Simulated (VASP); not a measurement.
# Ge (Fd-3m) in VASP: a series of runs

Ge is run at these levels: PBEsol; tasks: single point.

Everything below comes from runs of VASP 6.6.1. Logs are shortened: lines on timing, memory, paths and dates and some standing lists are left out, and cuts for length are marked.

## 1. The cell of the first run

Symmetry: Fd-3m, No. 227, cubic system. The conventional cell has a = 5.676 Å, b = 5.676 Å, c = 5.676 Å, α = 90.00°, β = 90.00°, γ = 90.00°. Ge (site symmetry -43m) has 4 Ge at 2.46 Å within 3.2 Å.

## 2. Single point, PBEsol

File INCAR:

```
SYSTEM = Ge
PREC = Accurate
ENCUT = 500
EDIFF = 1E-6
ISMEAR = 0
SIGMA = 0.1
LREAL = .FALSE.
LASPH = .TRUE.
NELM = 120
ALGO = Normal
ISIF = 2
LWAVE = .FALSE.
LCHARG = .TRUE.
GGA = PS
LELF = .TRUE.
LVHAR = .TRUE.
NBANDS = 21
GGA_COMPAT = .FALSE.
```

File KPOINTS:

```
Automatic mesh
0
G
  12 12 12
  0 0 0
```

File POSCAR:

```
Ge
1.0
    0.0000000000      2.8378824613      2.8378824613
    2.8378824613      0.0000000000      2.8378824613
    2.8378824613      2.8378824613      0.0000000000
Ge
2
Direct
    0.0000000000      0.0000000000      0.0000000000
    0.2500000000      0.2500000000      0.2500000000
```

Potentials or basis: VASP PAW PBE potentials, release 64 (Ge_d).

On the command line:

```console
$ cat potpaw_PBE.64/Ge_d/POTCAR > POTCAR
$ mpirun -np 1 vasp_std > vasp.out
```

OUTCAR:

```text
SYSTEM = Ge
   PREC = Accurate
   ENCUT = 500
   EDIFF = 1E-6
   ISMEAR = 0
   LREAL = .FALSE.
   LASPH = .TRUE.
   NELM = 120
   ISIF = 2
   GGA = PS

 ion  position               nearest neighbor table
   1  0.000  0.000  0.000-   2 2.46   2 2.46   2 2.46   2 2.46
   2  0.250  0.250  0.250-   1 2.46   1 2.46   1 2.46   1 2.46

  LATTYP: Found a face centered cubic cell.
 ALAT       =     5.6757649226

  Lattice vectors:

 A1 = (   0.0000000000,   2.8378824613,   2.8378824613)
 A2 = (   2.8378824613,   0.0000000000,   2.8378824613)
 A3 = (   2.8378824613,   2.8378824613,   0.0000000000)

Analysis of symmetry for initial positions (statically):
=====================================================================
 Subroutine PRICEL returns:
 Original cell was already a primitive cell.

 Routine SETGRP: Setting up the symmetry group for a
 face centered cubic supercell.

 Subroutine GETGRP returns: Found 48 space group operations
 (whereof 24 operations were pure point group operations)
 out of a pool of 48 trial point group operations.

The static configuration has the point symmetry T_d .
 The point group associated with its full space group is O_h .

Analysis of symmetry for dynamics (positions and initial velocities):
=====================================================================
 Subroutine PRICEL returns:
 Original cell was already a primitive cell.

 Routine SETGRP: Setting up the symmetry group for a
 face centered cubic supercell.

 Subroutine GETGRP returns: Found 48 space group operations
 (whereof 24 operations were pure point group operations)
 out of a pool of 48 trial point group operations.

The dynamic configuration has the point symmetry T_d .
 The point group associated with its full space group is O_h .

 Subroutine INISYM returns: Found 48 space group operations
 (whereof 24 operations are pure point group operations),
 and found     1 'primitive' translations

----------------------------------------------------------------------------------------

                                     Primitive cell

  volume of cell :      45.7102

  direct lattice vectors                    reciprocal lattice vectors
     0.000000000  2.837882461  2.837882461    -0.176187706  0.176187706  0.176187706
     2.837882461  0.000000000  2.837882461     0.176187706 -0.176187706  0.176187706
     2.837882461  2.837882461  0.000000000     0.176187706  0.176187706 -0.176187706

  length of vectors
     4.013371865  4.013371865  4.013371865     0.305166058  0.305166058  0.305166058

  position of ions in fractional coordinates (direct lattice)
     0.000000000  0.000000000  0.000000000
     0.250000000  0.250000000  0.250000000

  ion indices of the primitive-cell ions
   primitive index   ion index
                 1           1
                 2           2

----------------------------------------------------------------------------------------

 KPOINTS: Automatic mesh

Automatic generation of k-mesh.
 Grid dimensions read from file:
 generate k-points for:   12   12   12

 Generating k-lattice:

  Cartesian coordinates                     Fractional coordinates (reciprocal lattice)
    -0.014682309  0.014682309  0.014682309     0.083333333  0.000000000  0.000000000
     0.014682309 -0.014682309  0.014682309     0.000000000  0.083333333  0.000000000
     0.014682309  0.014682309 -0.014682309     0.000000000  0.000000000  0.083333333

  Length of vectors
     0.025430505  0.025430505  0.025430505

  Shift w.r.t. Gamma in fractional coordinates (k-lattice)
     0.000000000  0.000000000  0.000000000

 Subroutine IBZKPT returns following result:
 ===========================================

 Found     72 irreducible k-points:

 Following reciprocal coordinates:
            Coordinates               Weight
  0.000000  0.000000  0.000000      1.000000
  0.083333  0.000000  0.000000      8.000000
  0.166667  0.000000  0.000000      8.000000
  0.250000  0.000000  0.000000      8.000000
  0.333333  0.000000  0.000000      8.000000
  0.416667  0.000000  0.000000      8.000000
[... 16 lines left out ...]
  0.500000  0.166667  0.000000     24.000000
 -0.416667  0.166667  0.000000     24.000000
 [... further k-points ...]
   k-points           NKPTS =     72   k-points in BZ     NKDIM =     72   number of bands    NBANDS=     21
   number of dos      NEDOS =    301   number of ions     NIONS =      2
   total plane-waves  NPLWV =  27000
   dimension x,y,z NGX =    30 NGY =   30 NGZ =   30
   dimension x,y,z NGXF=    60 NGYF=   60 NGZF=   60
   ions per type =               2
   NGX,Y,Z   is equivalent  to a cutoff of  12.43, 12.43, 12.43 a.u.
   NGXF,Y,Z  is equivalent  to a cutoff of  24.85, 24.85, 24.85 a.u.
 SYSTEM =  Ge
   PREC   = accura    normal or accurate (medium, high low for compatibility)
   ISTART =      0    job   : 0-new  1-cont  2-samecut
   ICHARG =      2    charge: 1-file 2-atom 10-const
   ISPIN  =      1    spin polarized calculation?
   LNONCOLLINEAR =      F non collinear calculations
   LSORBIT =      F    spin-orbit coupling
   LASPH  =      T    aspherical Exc in radial PAW
   ENCUT  =  500.0 eV  36.75 Ry    6.06 a.u.   7.32  7.32  7.32*2*pi/ulx,y,z
   NELM   =    120;   NELMIN=  2; NELMDL= -5     # of ELM steps
   EDIFF  = 0.1E-05   stopping-criterion for ELM
   LREAL  =      F    real-space projection
   EDIFFG = 0.1E-04   stopping-criterion for IOM
   NSW    =      0    number of steps for IOM
   IBRION =     -1    ionic relax: 0-MD 1-quasi-New 2-CG
   NFREE  =      0    steps in history (QN), initial steepest desc. (CG)
   ISIF   =      2    stress and relaxation
   ISYM   =      2    0-nonsym 1-usesym 2-fastsym
   POTIM  = 0.5000    time-step for ionic-motion
   TEBEG  =    0.0;   TEEND  =   0.0 temperature during run
   PSTRESS=    0.0 pullay stress
   NELECT =      28.0000    total number of electrons
   NUPDOWN=      -1.0000    fix difference up-down
   EMIN   =  10.00;   EMAX   =-10.00  energy-range for DOS
   EFERMI =   0.00;   METHOD = LEGACY
   ISMEAR =     0;   SIGMA  =   0.10  broadening in eV -4-tet -1-fermi 0-gaus
   EFERMI_NEDOS =   21; number of points for ismear=-14 and -15
   IALGO  =     38    algorithm
   IMIX   =      4    mixing-type and parameters
     AMIX     =   0.40;   BMIX     =  1.00
     AMIX_MAG =   1.60;   BMIX_MAG =  1.00
  volume/ion in A,a.u.               =      22.86       154.23
  Fermi-wavevector in a.u.,A,eV,Ry     =   1.390347  2.627374 26.300931  1.933064
  Thomas-Fermi vector in A             =   2.514290
   LORBIT       =      0    0 simple, 1 ext, 2 COOP (PROOUT), +10 PAW based schemes
   GGA     = PS    functional components
   LHFCALC =     F    Hartree Fock is set to
   AEXX    =    0.0000 exact exchange contribution
   IVDW    =     0    specifies the selected vdW correction
   LEPSILON=     F    determine dielectric tensor
   LRPA    =     F    only Hartree local field effects (RPA)
 non-spin polarized calculation
 Gauss-broadening in eV      SIGMA  =   0.10
  energy-cutoff  :      500.00
  volume of cell :       45.71
 maximum number of plane-waves:      1211
 NGX is ok and might be reduce to    30

 number of electron      28.0000014 magnetization

 Free energy of the ion-electron system (eV)
  ---------------------------------------------------
  ext. energy  EPLUGINS =         0.00000000
  ---------------------------------------------------
  free energy    TOTEN  =        -9.87352232 eV

  energy without entropy =       -9.87327057  energy(sigma->0) =       -9.87339645

 E-fermi :   4.7779     XC(G=0): -10.0839

 val. band max:        4.7691118896   @ k =   0.0000   0.0000   0.0000
 cond. band min:       4.8629444218   @ k =   0.5000   0.0000   0.0000
 fundamental gap:      0.0938325322
 Fermi energy:         4.7778645551

 k-point     1 :       0.0000    0.0000    0.0000
  band No.  band energies     occupation
      1     -19.9800      2.00000
      2     -19.9800      2.00000
      3     -19.9800      2.00000
      4     -19.9440      2.00000
      5     -19.9440      2.00000
      6     -19.7371      2.00000
[... 13 lines left out ...]
     20      14.2239      0.00000
     21      14.2239      0.00000

 k-point     2 :       0.0833    0.0000    0.0000
  band No.  band energies     occupation
      1     -19.9841      2.00000
      2     -19.9841      2.00000
      3     -19.9788      2.00000
      4     -19.9384      2.00000
      5     -19.9384      2.00000
      6     -19.7438      2.00000
[... 13 lines left out ...]
     20      13.6288      0.00000
     21      13.6288      0.00000

 k-point     3 :       0.1667    0.0000    0.0000
  band No.  band energies     occupation
      1     -19.9916      2.00000
      2     -19.9916      2.00000
      3     -19.9757      2.00000
      4     -19.9270      2.00000
      5     -19.9270      2.00000
      6     -19.7539      2.00000
[... 13 lines left out ...]
     20      13.0605      0.00000
     21      13.0605      0.00000

 k-point     4 :       0.2500    0.0000    0.0000
  band No.  band energies     occupation
      1     -19.9977      2.00000
      2     -19.9977      2.00000
      3     -19.9714      2.00000
      4     -19.9161      2.00000
      5     -19.9161      2.00000
      6     -19.7625      2.00000
[... 13 lines left out ...]
     20      13.0367      0.00000
     21      13.0367      0.00000

 k-point     5 :       0.3333    0.0000    0.0000
  band No.  band energies     occupation
      1     -20.0016      2.00000
      2     -20.0016      2.00000
      3     -19.9670      2.00000
      4     -19.9083      2.00000
      5     -19.9083      2.00000
      6     -19.7680      2.00000
[... 13 lines left out ...]
     20      13.6737      0.00000
     21      13.6737      0.00000
[... 382 lines left out ...]
     20      14.3290      0.00000
     21      14.9926      0.00000

 k-point    22 :       0.4167    0.1667    0.0000
  band No.  band energies     occupation
      1     -20.0163      2.00000
      2     -20.0039      2.00000
      3     -19.9568      2.00000
      4     -19.8985      2.00000
      5     -19.8782      2.00000
      6     -19.8138      2.00000
[... 13 lines left out ...]
     20      14.8579      0.00000
     21      15.8554      0.00000

 k-point    23 :       0.5000    0.1667    0.0000
  band No.  band energies     occupation
      1     -20.0202      2.00000
      2     -20.0073      2.00000
      3     -19.9462      2.00000
      4     -19.8898      2.00000
      5     -19.8816      2.00000
      6     -19.8070      2.00000
[... 13 lines left out ...]
     20      15.6233      0.00000
     21      15.9125      0.00000

 k-point    24 :      -0.4167    0.1667    0.0000
  band No.  band energies     occupation
      1     -20.0204      2.00000
      2     -20.0098      2.00000
      3     -19.9406      2.00000
      4     -19.8907      2.00000
      5     -19.8836      2.00000
      6     -19.7937      2.00000
[... 13 lines left out ...]
     20      14.3692      0.00000
     21      14.9440      0.00000

 [... further k-points ...]

------------------------ aborting loop because EDIFF is reached ----------------------------------------

  FORCE on cell =-STRESS in cart. coord.  units (eV):
  Direction    XX          YY          ZZ          XY          YZ          ZX
  --------------------------------------------------------------------------------------
  -------------------------------------------------------------------------------------
  Total       -0.1380253     -0.1380253     -0.1380253     -0.0000000      0.0000000     -0.0000000
  in kB       -4.8378911     -4.8378911     -4.8378911     -0.0000000      0.0000000     -0.0000000
  external PRESSURE =      -4.8378911 kB  Pullay stress =       0.0000000 kB

 VOLUME and BASIS-vectors are now :
 -----------------------------------------------------------------------------
  energy-cutoff  :      500.00
  volume of cell :       45.71
      direct lattice vectors                 reciprocal lattice vectors
     0.000000000  2.837882461  2.837882461    -0.176187706  0.176187706  0.176187706
     2.837882461  0.000000000  2.837882461     0.176187706 -0.176187706  0.176187706
     2.837882461  2.837882461  0.000000000     0.176187706  0.176187706 -0.176187706

 POSITION                                       TOTAL-FORCE (eV/Angst)
 -----------------------------------------------------------------------------------
      0.00000      0.00000      0.00000        -0.000000     -0.000000     -0.000000
      1.41894      1.41894      1.41894         0.000000      0.000000      0.000000
 -----------------------------------------------------------------------------------
    total drift:                                0.000000     -0.000000      0.000000

  FREE ENERGIE OF THE ION-ELECTRON SYSTEM (eV)
  ---------------------------------------------------
  free  energy   TOTEN  =        -9.8735223188 eV

  energy  without entropy=       -9.8732705716  energy(sigma->0) =       -9.87339645
```

Wall time 71 s (1 thread of Intel Xeon (Emerald Rapids), shared host); peak memory 0.2 GiB.

What came out:

```
Free energy            : -9.8735 eV
Pressure               : -0.5 GPa
Band gap on the k mesh : zero (filled and empty bands touch)
```

Caveat: semilocal functionals underestimate gaps, and a narrow one can read as zero; the PAW data sets were made with another functional, which shifts forces and pressure a little.

## 3. Single point, PBEsol

File INCAR:

```
  ALGO = Normal
  EDIFF = 1E-6
  ENCUT = 500
  GGA = PS
  GGA_COMPAT = F
  ISIF = 2
  ISMEAR = 0
  LASPH = T
  LCHARG = F
  LREAL = F
  LWAVE = F
  NBANDS = 21
  NELM = 120
  PREC = Accurate
  SIGMA = 0.1
```

File KPOINTS:

```
k-points
0
Gamma
  12 12 12
```

POSCAR is that of step 2.

Potentials or basis: VASP PAW PBE potentials, release 64 (Ge_d).

On the command line:

```console
$ cat potpaw_PBE.64/Ge_d/POTCAR > POTCAR
$ mpirun -np 1 vasp_std > vasp.out
```

Wall time 36 s (1 thread of Intel Xeon 8481C, shared host); peak memory 0.2 GiB.

It converged, with:

* Free energy: -9.8735 eV
* Pressure: -0.5 GPa
* Band gap on the k mesh: zero (filled and empty bands touch)

Levels at points of the mesh, in eV from the Fermi level:
```tsv
k point	band 12	band 13	band 14	band 15	band 16	band 17
(0.00, 0.00, 0.00)	-0.10	-0.01	-0.01	-0.01	2.52	2.52
(0.50, 0.00, 0.00)	-7.59	-1.40	-1.40	0.09	3.70	3.70
(0.50, 0.50, 0.00)	-8.87	-3.06	-3.06	0.67	0.67	9.40
```

Caveat: semilocal functionals underestimate gaps, and a narrow one can read as zero; the PAW data sets were made with another functional, which shifts forces and pressure a little.

The gap in the log of VASP goes by the Fermi energy; the results here count the filled bands.